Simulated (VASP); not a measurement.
# Ba3Bi2 in VASP: a series of runs

The runs below take Ba3Bi2 through single point, with PBE.

Program: VASP 6.6.1. These are calculated values, not measurements. Logs are shortened: lines on timing, memory, paths and dates and some standing lists are left out, and cuts for length are marked.

### Step 1. The cell of the first run

The typed cell holds 10 atoms: a = 5.023 Å, b = 5.022 Å, c = 19.273 Å, α = 90.10°, β = 90.03°, γ = 90.12°.

### Step 2. Single point, PBE

Input file INCAR:

```
PREC = Accurate
ENCUT = 520
EDIFF = 1E-7
ISMEAR = 0
SIGMA = 0.2
LREAL = F
LASPH = T
NELM = 100
ALGO = Fast
ISIF = 2
LWAVE = F
LCHARG = T
GGA = PE
LELF = T
LVHAR = T
NBANDS = 71
```

Input file KPOINTS:

```
regular mesh
0
Gamma
  4 4 1
```

Input file POSCAR:

```
Ba3Bi2
1.0
    5.0234127638     -0.0050140954     -0.0012114059
   -0.0052136780      5.0221084929     -0.0043240119
   -0.0049968072     -0.0167533300     19.2734852393
Ba Bi
6 4
Direct
    1.0029000006      0.5004988214      0.1795063540
   -0.0014988958      0.4975697569      0.6796718692
    0.5014012299      0.0006343053      0.3204452753
    0.4991717138      0.0001572150      0.8203474441
    0.4996608642      0.4986132744      0.0000309946
    0.4999902858      0.5016776654      0.4998779727
    0.5020069696     -0.0002651015      0.1323502783
    0.4968746949     -0.0001529171      0.6320626978
    0.0005795017      0.4996794686      0.3678540079
   -0.0010863650      0.5015875116      0.8678531061
```

Potentials or basis: VASP PAW PBE potentials, release 64 (Ba_sv, Bi_d).

On the command line:

```bash
$ cat potpaw_PBE.64/Ba_sv/POTCAR potpaw_PBE.64/Bi_d/POTCAR > POTCAR
$ mpirun -np 1 vasp_std > vasp.out
```

OUTCAR:

```text
PREC = Accurate
   ENCUT = 520
   EDIFF = 1E-7
   ISMEAR = 0
   LREAL = F
   LASPH = T
   NELM = 100
   ISIF = 2
   GGA = PE

 ion  position               nearest neighbor table
   1  0.003  0.500  0.180-   9 3.63   7 3.66   7 3.67   7 3.67   7 3.67   5 4.27   5 4.28   3 4.46
                             3 4.47   3 4.48   3 4.48
   2  0.999  0.498  0.680-  10 3.63   8 3.66   8 3.66   8 3.67   8 3.69   6 4.27   6 4.29   4 4.46
                             4 4.47   4 4.47   4 4.47
   3  0.501  0.001  0.320-   7 3.63   9 3.66   9 3.67   9 3.67   9 3.67   6 4.27   6 4.27   1 4.46
                             1 4.47   1 4.48   1 4.48
   4  0.499  0.000  0.820-   8 3.63  10 3.66  10 3.67  10 3.67  10 3.68   5 4.27   5 4.29   2 4.46
                             2 4.47   2 4.47   2 4.47
   5  0.500  0.499  0.000-  10 3.58   7 3.58  10 3.58   7 3.58   1 4.27   4 4.27   1 4.28   4 4.29

   6  0.500  0.502  0.500-   8 3.57   9 3.57   9 3.58   8 3.59   3 4.27   3 4.27   2 4.27   2 4.29

   7  0.502  1.000  0.132-   5 3.58   5 3.58   3 3.63   1 3.66   1 3.67   1 3.67   1 3.67
   8  0.497  1.000  0.632-   6 3.57   6 3.59   4 3.63   2 3.66   2 3.66   2 3.67   2 3.69
   9  0.001  0.500  0.368-   6 3.57   6 3.58   1 3.63   3 3.66   3 3.67   3 3.67   3 3.67
  10  0.999  0.502  0.868-   5 3.58   5 3.58   2 3.63   4 3.66   4 3.67   4 3.67   4 3.68

  LATTYP: Found a triclinic cell.
 ALAT       =     7.0960262752
 B/A-ratio  =     0.7079195056
 C/A-ratio  =     2.7160966463
 COS(alpha) =     0.0004995420
 COS(beta)  =     0.0015779949
 COS(gamma) =     0.7064784986

  Lattice vectors:

 A1 = (   5.0181990858,   5.0170943975,  -0.0055354178)
 A2 = (   5.0234127638,  -0.0050140954,  -0.0012114059)
 A3 = (   0.0049968072,   0.0167533300, -19.2734852393)

Analysis of symmetry for initial positions (statically):
=====================================================================
 Subroutine PRICEL returns:
 Original cell was already a primitive cell.

 Routine SETGRP: Setting up the symmetry group for a
 triclinic supercell.

 Subroutine GETGRP returns: Found  1 space group operations
 (whereof  1 operations were pure point group operations)
 out of a pool of  2 trial point group operations.

The static configuration has the point symmetry C_1 .

Analysis of symmetry for dynamics (positions and initial velocities):
=====================================================================
 Subroutine PRICEL returns:
 Original cell was already a primitive cell.

 Routine SETGRP: Setting up the symmetry group for a
 triclinic supercell.

 Subroutine GETGRP returns: Found  1 space group operations
 (whereof  1 operations were pure point group operations)
 out of a pool of  2 trial point group operations.

The dynamic configuration has the point symmetry C_1 .

 Subroutine INISYM returns: Found  1 space group operations
 (whereof  1 operations are pure point group operations),
 and found     1 'primitive' translations

----------------------------------------------------------------------------------------

                                     Primitive cell

  volume of cell :     486.2330

  direct lattice vectors                    reciprocal lattice vectors
     5.023412764 -0.005014095 -0.001211406     0.199068073  0.000206706  0.000051790
    -0.005213678  5.022108493 -0.004324012     0.000198792  0.199119909  0.000173135
    -0.004996807 -0.016753330 19.273485239     0.000012557  0.000044686  0.051884794

  length of vectors
     5.023415412  5.022113061 19.273493168     0.199068187  0.199120083  0.051884815

  position of ions in fractional coordinates (direct lattice)
     0.002900001  0.500498821  0.179506354
     0.998501104  0.497569757  0.679671869
     0.501401230  0.000634305  0.320445275
     0.499171714  0.000157215  0.820347444
     0.499660864  0.498613274  0.000030995
     0.499990286  0.501677665  0.499877973
     0.502006970  0.999734899  0.132350278
     0.496874695  0.999847083  0.632062698
     0.000579502  0.499679469  0.367854008
     0.998913635  0.501587512  0.867853106

  ion indices of the primitive-cell ions
   primitive index   ion index
                 1           1
                 2           2
                 3           3
                 4           4
                 5           5
                 6           6
                 7           7
                 8           8
                 9           9
                10          10

----------------------------------------------------------------------------------------

 KPOINTS: regular mesh

Automatic generation of k-mesh.
 Grid dimensions read from file:
 generate k-points for:    4    4    1

 Generating k-lattice:

  Cartesian coordinates                     Fractional coordinates (reciprocal lattice)
     0.049767018  0.000051677  0.000012947     0.250000000  0.000000000  0.000000000
     0.000049698  0.049779977  0.000043284    -0.000000000  0.250000000  0.000000000
     0.000012557  0.000044686  0.051884794     0.000000000  0.000000000  1.000000000

  Length of vectors
     0.049767047  0.049780021  0.051884815

  Shift w.r.t. Gamma in fractional coordinates (k-lattice)
     0.000000000  0.000000000  0.000000000

 Subroutine IBZKPT returns following result:
 ===========================================

 Found     10 irreducible k-points:

 Following reciprocal coordinates:
            Coordinates               Weight
  0.000000  0.000000  0.000000      1.000000
  0.250000 -0.000000 -0.000000      2.000000
  0.500000 -0.000000 -0.000000      1.000000
 -0.000000  0.250000  0.000000      2.000000
  0.250000  0.250000 -0.000000      2.000000
  0.500000  0.250000 -0.000000      2.000000
 -0.250000  0.250000  0.000000      2.000000
 -0.000000  0.500000  0.000000      1.000000
  0.250000  0.500000 -0.000000      2.000000
  0.500000  0.500000 -0.000000      1.000000
   k-points           NKPTS =     10   k-points in BZ     NKDIM =     10   number of bands    NBANDS=     71
   number of dos      NEDOS =    301   number of ions     NIONS =     10
   total plane-waves  NPLWV = 230400
   dimension x,y,z NGX =    40 NGY =   40 NGZ =  144
   dimension x,y,z NGXF=    80 NGYF=   80 NGZF=  288
   ions per type =               6   4
   NGX,Y,Z   is equivalent  to a cutoff of  13.24, 13.24, 12.42 a.u.
   NGXF,Y,Z  is equivalent  to a cutoff of  26.48, 26.48, 24.84 a.u.
 SYSTEM =  unknown system
   PREC   = accura    normal or accurate (medium, high low for compatibility)
   ISTART =      0    job   : 0-new  1-cont  2-samecut
   ICHARG =      2    charge: 1-file 2-atom 10-const
   ISPIN  =      1    spin polarized calculation?
   LNONCOLLINEAR =      F non collinear calculations
   LSORBIT =      F    spin-orbit coupling
   LASPH  =      T    aspherical Exc in radial PAW
   ENCUT  =  520.0 eV  38.22 Ry    6.18 a.u.   9.34  9.34 35.84*2*pi/ulx,y,z
   NELM   =    100;   NELMIN=  2; NELMDL= -5     # of ELM steps
   EDIFF  = 0.1E-06   stopping-criterion for ELM
   LREAL  =      F    real-space projection
   EDIFFG = 0.1E-05   stopping-criterion for IOM
   NSW    =      0    number of steps for IOM
   IBRION =     -1    ionic relax: 0-MD 1-quasi-New 2-CG
   NFREE  =      0    steps in history (QN), initial steepest desc. (CG)
   ISIF   =      2    stress and relaxation
   ISYM   =      2    0-nonsym 1-usesym 2-fastsym
   POTIM  = 0.5000    time-step for ionic-motion
   TEBEG  =    0.0;   TEEND  =   0.0 temperature during run
   PSTRESS=    0.0 pullay stress
   NELECT =     120.0000    total number of electrons
   NUPDOWN=      -1.0000    fix difference up-down
   EMIN   =  10.00;   EMAX   =-10.00  energy-range for DOS
   EFERMI =   0.00;   METHOD = LEGACY
   ISMEAR =     0;   SIGMA  =   0.20  broadening in eV -4-tet -1-fermi 0-gaus
   EFERMI_NEDOS =   21; number of points for ismear=-14 and -15
   IALGO  =     68    algorithm
   IMIX   =      4    mixing-type and parameters
     AMIX     =   0.40;   BMIX     =  1.00
     AMIX_MAG =   1.60;   BMIX_MAG =  1.00
  volume/ion in A,a.u.               =      48.62       328.13
  Fermi-wavevector in a.u.,A,eV,Ry     =   1.026882  1.940525 14.347155  1.054486
  Thomas-Fermi vector in A             =   2.160798
   LORBIT       =      0    0 simple, 1 ext, 2 COOP (PROOUT), +10 PAW based schemes
   GGA     = PE    functional components
   LHFCALC =     F    Hartree Fock is set to
   AEXX    =    0.0000 exact exchange contribution
   IVDW    =     0    specifies the selected vdW correction
   LEPSILON=     F    determine dielectric tensor
   LRPA    =     F    only Hartree local field effects (RPA)
 non-spin polarized calculation
 RMM-DIIS sequential band-by-band and
 Gauss-broadening in eV      SIGMA  =   0.20
  energy-cutoff  :      520.00
  volume of cell :      486.23
 maximum number of plane-waves:     13133
 NGX is ok and might be reduce to    40

 number of electron     120.0000025 magnetization

 Free energy of the ion-electron system (eV)
  ---------------------------------------------------
  ext. energy  EPLUGINS =         0.00000000
  ---------------------------------------------------
  free energy    TOTEN  =       -35.69111331 eV

  energy without entropy =      -35.66371084  energy(sigma->0) =      -35.67741208

 E-fermi :   3.0137     XC(G=0):  -8.0300

 val. band max:        2.9746094613   @ k =   0.0000   0.0000   0.0000
 cond. band min:       3.1713463765   @ k =   0.0000   0.0000   0.0000
 fundamental gap:      0.1967369152
 Fermi energy:         3.0136846613

 k-point     1 :       0.0000    0.0000    0.0000
  band No.  band energies     occupation
      1     -25.7724      2.00000
      2     -25.7650      2.00000
      3     -25.5187      2.00000
      4     -25.5158      2.00000
      5     -25.4911      2.00000
      6     -25.4885      2.00000
[... 63 lines left out ...]
     70       4.8454      0.00000
     71       4.9014      0.00000

 k-point     2 :       0.2500   -0.0000   -0.0000
  band No.  band energies     occupation
      1     -25.7706      2.00000
      2     -25.7633      2.00000
      3     -25.5131      2.00000
      4     -25.5104      2.00000
      5     -25.4935      2.00000
      6     -25.4910      2.00000
[... 63 lines left out ...]
     70       4.8804      0.00000
     71       5.2521      0.00000

 k-point     3 :       0.5000   -0.0000   -0.0000
  band No.  band energies     occupation
      1     -25.7689      2.00000
      2     -25.7616      2.00000
      3     -25.5027      2.00000
      4     -25.5007      2.00000
      5     -25.5002      2.00000
      6     -25.4982      2.00000
[... 507 lines left out ...]
     70       5.3875      0.00000
     71       5.5027      0.00000

 k-point    10 :       0.5000    0.5000   -0.0000
  band No.  band energies     occupation
      1     -25.7656      2.00000
      2     -25.7582      2.00000
      3     -25.5006      2.00000
      4     -25.4982      2.00000
      5     -25.4977      2.00000
      6     -25.4961      2.00000
[... 63 lines left out ...]
     70       5.1981      0.00000
     71       6.2597      0.00000

------------------------ aborting loop because EDIFF is reached ----------------------------------------

  FORCE on cell =-STRESS in cart. coord.  units (eV):
  Direction    XX          YY          ZZ          XY          YZ          ZX
  --------------------------------------------------------------------------------------
  -------------------------------------------------------------------------------------
  Total        0.6446137      0.6591637      0.6198458      0.0789611      0.0463893      0.0027356
  in kB        2.1240546      2.1719983      2.0424426      0.2601833      0.1528564      0.0090142
  external PRESSURE =       2.1128319 kB  Pullay stress =       0.0000000 kB

 VOLUME and BASIS-vectors are now :
 -----------------------------------------------------------------------------
  energy-cutoff  :      520.00
  volume of cell :      486.23
      direct lattice vectors                 reciprocal lattice vectors
     5.023412764 -0.005014095 -0.001211406     0.199068073  0.000206706  0.000051790
    -0.005213678  5.022108493 -0.004324012     0.000198792  0.199119909  0.000173135
    -0.004996807 -0.016753330 19.273485239     0.000012557  0.000044686  0.051884794

 POSITION                                       TOTAL-FORCE (eV/Angst)
 -----------------------------------------------------------------------------------
      0.01106      2.51054      3.45755        -0.012749     -0.004247      0.005491
      5.00989      2.48246     13.09628        -0.004025      0.016100     -0.010202
      2.51714     -0.00470      6.17549         0.000156     -0.004712      0.002132
      2.50345     -0.01546     15.81035        -0.002645     -0.002489      0.002572
      2.50740      2.50158     -0.00216         0.002389      0.005824      0.000326
      2.50654      2.50860      9.63162         0.001175     -0.012338      0.008012
      2.51591      5.01604      2.54592         0.002933      0.000399     -0.018174
      2.48764      5.00826     12.17713         0.007991     -0.000958     -0.002185
     -0.00153      2.50328      7.08767         0.001306      0.007805      0.001951
      5.01100      2.49948     16.72318         0.003468     -0.005383      0.010078
 -----------------------------------------------------------------------------------
    total drift:                                0.000288     -0.000139     -0.000112

  FREE ENERGIE OF THE ION-ELECTRON SYSTEM (eV)
  ---------------------------------------------------
  free  energy   TOTEN  =       -35.6911133070 eV

  energy  without entropy=      -35.6637108437  energy(sigma->0) =      -35.67741208
```

It took 26 min on 1 thread of Intel Xeon 8259CL, shared host; peak memory 0.66 GiB.

Results:

* Free energy: -35.6911 eV
* Pressure: 0.2 GPa
* Largest force: 0.019 eV/Å

Forces in eV/Å, atoms in the order of the input:
```
Ba  -0.013 -0.004  0.005
Ba  -0.004  0.016 -0.010
Ba   0.000 -0.005  0.002
Ba  -0.003 -0.002  0.003
Ba   0.002  0.006  0.000
Ba   0.001 -0.012  0.008
Bi   0.003  0.000 -0.018
Bi   0.008 -0.001 -0.002
Bi   0.001  0.008  0.002
Bi   0.003 -0.005  0.010
```

Levels at points of the mesh, in eV from the Fermi level:
| k point | band 56 | band 57 | band 58 | band 59 | band 60 | band 61 | band 62 | band 63 | band 64 | band 65 |
| --- | --- | --- | --- | --- | --- | --- | --- | --- | --- | --- |
| (0.00, 0.00, 0.00) | -0.63 | -0.24 | -0.23 | -0.06 | -0.06 | -0.04 | 0.16 | 0.33 | 0.63 | 0.77 |
| (0.50, 0.00, 0.00) | -1.24 | -1.22 | -1.17 | -0.93 | -0.91 | 0.66 | 0.82 | 0.85 | 1.01 | 1.35 |
| (0.00, 0.50, 0.00) | -1.24 | -1.22 | -1.17 | -0.93 | -0.91 | 0.66 | 0.82 | 0.85 | 1.02 | 1.35 |
| (0.50, 0.50, 0.00) | -1.23 | -1.22 | -1.22 | -1.10 | -1.09 | 0.48 | 0.56 | 0.72 | 0.72 | 1.09 |

Caveat: spin-orbit coupling is left out, which moves the levels of the heavy elements.

### Step 3. Single point, PBE

Input file INCAR:

```
SYSTEM = Ba3Bi2
PREC     = Accurate       ! precision mode
ENCUT    = 500            ! plane-wave cutoff, eV
EDIFF    = 1E-6           ! SCF threshold, eV
ISMEAR   = 0              ! smearing method
SIGMA    = 0.1            ! smearing width, eV
LREAL    = .FALSE.        ! projectors in reciprocal space
LASPH    = .TRUE.         ! aspherical terms in the spheres
NELM     = 120            ! most SCF steps
ALGO     = Normal         ! electronic algorithm
ISIF     = 2              ! what is computed and relaxed
LWAVE    = .FALSE.        ! write WAVECAR
LCHARG   = .FALSE.        ! write CHGCAR
GGA      = PE             ! functional
NBANDS   = 38             ! bands
GGA_COMPAT= .FALSE.
```

Input file KPOINTS:

```
Automatic mesh
0
G
  4 4 2
  0 0 0
```

Input file POSCAR:

```
Ba3Bi2
1.0
    4.9998922000      0.0000000000      0.0000000000
    0.0000000000      4.9998922000      0.0000000000
    0.0000000000      0.0000000000      9.6610147878
Ba Bi
3 2
Direct
    0.0000000000      0.5000000000      0.3585782728
    0.5000000000      0.0000000000      0.6414217272
    0.5000000000      0.5000000000      0.0000000000
    0.5000000000      0.0000000000      0.2640085735
    0.0000000000      0.5000000000      0.7359914265
```

Potentials or basis: VASP PAW PBE potentials, release 64 (Ba_sv, Bi_d).

On the command line:

```bash
$ cat potpaw_PBE.64/Ba_sv/POTCAR potpaw_PBE.64/Bi_d/POTCAR > POTCAR
$ mpirun -np 1 vasp_std > vasp.out
```

Wall time 74 s (1 thread of Intel Xeon 8481C, shared host); peak memory 0.33 GiB.

It converged, with:

```
Free energy            : -17.8356 eV
Pressure               : 0.4 GPa
Largest force          : 0.020 eV/Å
Band gap on the k mesh : zero (filled and empty bands touch)
```

Forces in eV/Å, atoms in the order of the input:
```
Ba   0.000  0.000  0.020
Ba   0.000  0.000 -0.020
Ba   0.000  0.000  0.000
Bi   0.000  0.000  0.001
Bi   0.000  0.000 -0.001
```

Stress tensor (GPa, compression positive):
```
0.45 0.00 0.00
0.00 0.45 0.00
0.00 0.00 0.22
```

Levels at points of the mesh, in eV from the Fermi level:
```
           k point  band 27  band 28  band 29  band 30  band 31  band 32  band 33  band 34
(0.00, 0.00, 0.00)    -0.75    -0.75    -0.03    -0.03    -0.03     0.18     0.64     1.61
(0.50, 0.00, 0.00)    -1.38    -1.25    -1.20    -0.90     0.67     0.83     1.38     1.87
(0.50, 0.50, 0.00)    -1.31    -1.31    -1.21    -1.21     0.50     0.57     1.37     1.37
(0.00, 0.00, 0.50)    -0.61    -0.61    -0.20    -0.20     0.35     0.77     1.06     1.62
(0.50, 0.00, 0.50)    -1.32    -1.23    -1.15    -0.91     0.86     1.02     1.67     1.87
(0.50, 0.50, 0.50)    -1.21    -1.21    -1.08    -1.07     0.72     0.73     1.11     1.11
```

Caveat: spin-orbit coupling is left out, which moves the levels of the heavy elements.

The gap in the log of VASP goes by the Fermi energy; the results here count the filled bands.